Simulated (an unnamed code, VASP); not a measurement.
**One calculation of ZrN, two programs**

```
CELL_PARAMETERS angstrom
0.00000 2.29742 2.29742
2.29742 0.00000 2.29742
2.29742 2.29742 0.00000
ATOMIC_POSITIONS crystal
Zr 0.00000 0.00000 0.00000
N 0.50000 0.50000 0.50000
```

Alike in both runs: functional PBE; k mesh 16 × 16 × 16; occupations fermi-dirac, width 0.08 eV; no spin polarisation.

The unnamed code relaxed the structure, and its values are those at the end. VASP's run is a single point on that final structure, the one shown.

|  | VASP | unnamed code |
| --- | --- | --- |
| version | VASP 6.6.1 | unnamed code |
| potentials or method | VASP PAW PBE potentials, release 64 (Zr_sv, N) | PAW with the unnamed code's default frozen-core files, scalar-relativistic |
| plane-wave cutoff (eV) | 600 | 420 |
| valence electrons in the cell | 17 | 17 |

The unnamed code gave:

* pressure (GPa): 0.0

Problem. What did VASP give for the same quantities?

Solution. Pressure (GPa): 0.2.

With one functional, cell and mesh, what is left measures potentials, basis and numerics.

How long it took:

- unnamed code: 14 s of wall time on 1 thread of an Intel Xeon Platinum 8488C (Sapphire Rapids), started by `dft run input.yaml --threads 1 --pin off --max-ram 3584MiB --backend cpu --events-out ev --progress --plain --runs-dir out`.

Each run was timed once on a shared host, so it is rough. The unnamed code's time covers its whole relaxation, of 9 steps. The unnamed code was a development build.
